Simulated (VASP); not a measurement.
## WC: single point with PBEsol

WC:

```
W C
1.0
     0.00000    2.19268    2.19268
     2.19268    0.00000    2.19268
     2.19268    2.19268    0.00000
W C
1 1
Direct
  0.16124 0.00000 0.00000
  0.50000 0.50000 0.50000
```

This cell differs from its parent crystal: all W atoms moved -0.500 Å, as atom 1 towards its neighbour atom 1 (W) at 3.101 Å.

- Program: VASP 6.6.1
- Task: single point
- Functional: PBEsol
- Potentials or basis: VASP PAW PBE potentials, release 64 (W_sv, C)
- Cutoff: 520 eV
- k mesh: 18 × 18 × 18
- Occupations: gaussian, width 0.15 eV
- Spin: no spin polarisation
- Dipole correction: no
- Further INCAR settings: ALGO = Normal; EDIFF = 1e-06; NBANDS = 16

The pressure is 29.1 GPa and the largest force is 5.155 eV/Å. The band gap on the k mesh is zero (bands 9 and 10 overlap by 3.13 eV).

Forces in eV/Å, atoms in the order of the input:
```
W    0.000 -3.645 -3.645
C    0.000  3.645  3.645
```

Stress tensor (GPa, compression positive):
```
 -7.60   0.00   0.00
  0.00  47.47 -22.94
  0.00 -22.94  47.47
```

Levels at points of the mesh, in eV from the Fermi level:
| k point | band 6 | band 7 | band 8 | band 9 | band 10 | band 11 | band 12 | band 13 |
| --- | --- | --- | --- | --- | --- | --- | --- | --- |
| (0.00, 0.00, 0.00) | -5.26 | -4.44 | -4.33 | -2.49 | -0.84 | 2.19 | 4.04 | 4.35 |
| (0.50, 0.00, 0.00) | -8.54 | -6.63 | -6.12 | 1.03 | 1.52 | 2.42 | 4.76 | 9.40 |
| (0.00, 0.50, 0.00) | -9.39 | -5.81 | -4.75 | 0.22 | 0.72 | 2.48 | 2.84 | 6.62 |
| (0.50, 0.50, 0.00) | -6.72 | -5.11 | -2.93 | -0.45 | 2.26 | 2.31 | 2.65 | 4.10 |
| (0.00, 0.50, 0.50) | -7.42 | -5.36 | -3.74 | 1.23 | 2.60 | 2.65 | 3.25 | 5.11 |

Run time: 94 s on 1 thread of Intel(R) Xeon(R) 6975P-C (Granite Rapids) (shared host), peak memory 0.38 GiB.

Caveat: the cell differs from its parent crystal (all W atoms moved -0.500 Å, as atom 1 towards its neighbour atom 1 (W) at 3.101 Å); the stress differs along the axes, from -8 to 47 GPa; the PAW data sets were made with another functional, which shifts forces and pressure a little; spin-orbit coupling is left out, which moves the levels of the heavy elements.
